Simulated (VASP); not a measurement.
Set up this calculation in VASP 6.6.1, as the native input.

- Task: single point
- Functional: PBEsol
- Potentials or basis: VASP PAW PBE potentials, release 64 (P)
- Cutoff: 520 eV
- k mesh: 9 × 9 × 14
- Occupations: fermi-dirac, width 0.1 eV
- Spin: no spin polarisation
- Dipole correction: no
- Further INCAR settings: ALGO = Normal; EDIFF = 1e-06; NBANDS = 14

The structure of P lies in POSCAR:

```
P
1.0
    4.5005942979      0.0000000000      0.0000000000
   -2.2502971490      3.8976289941      0.0000000000
    0.0000000000      0.0000000000      2.5506133754
P
3
Direct
    0.0000000000      0.0000000000      0.0000000000
    0.3333333333      0.6666666667      0.5000000000
    0.6666666667      0.3333333333      0.5000000000
```

This isn't the form of P at room conditions, which is orthorhombic.

These files were run (other wordings do the same):

INCAR

```
SYSTEM = P
ALGO     = Normal         ! electronic algorithm
EDIFF    = 1E-6           ! SCF threshold, eV
ENCUT    = 520            ! plane-wave cutoff, eV
GGA      = PS             ! functional
ISIF     = 2              ! what is computed and relaxed
ISMEAR   = -1             ! smearing method
LASPH    = .TRUE.         ! aspherical terms in the spheres
LCHARG   = .TRUE.         ! write CHGCAR
LELF     = .TRUE.         ! ELF
LREAL    = .FALSE.        ! projectors in reciprocal space
LVHAR    = .TRUE.       
LWAVE    = .FALSE.        ! write WAVECAR
NBANDS   = 14             ! bands
NELM     = 80             ! most SCF steps
PREC     = Accurate       ! precision mode
SIGMA    = 0.1            ! smearing width, eV
```

KPOINTS

```
k-points
0
G
  9 9 14
  0 0 0
```

Potentials or basis: VASP PAW PBE potentials, release 64 (P).

Launch:

```console
$ cat potpaw_PBE.64/P/POTCAR > POTCAR
$ mpirun -np 1 vasp_std > vasp.out
```

It gave:

```yaml
Pressure: -7.1 GPa
Band_gap_on_the_k_mesh: zero (an odd number of electrons rules out a gap without spin polarisation)
```

Caveat: the cell stands under tension; the PAW data sets were made with another functional, which shifts forces and pressure a little; an odd number of electrons without spin polarisation forces a metal; a magnetic or distorted state may lie lower.

It took 31 s on 1 thread of Intel Xeon 8481C, on a shared host, peak memory 0.19 GiB.
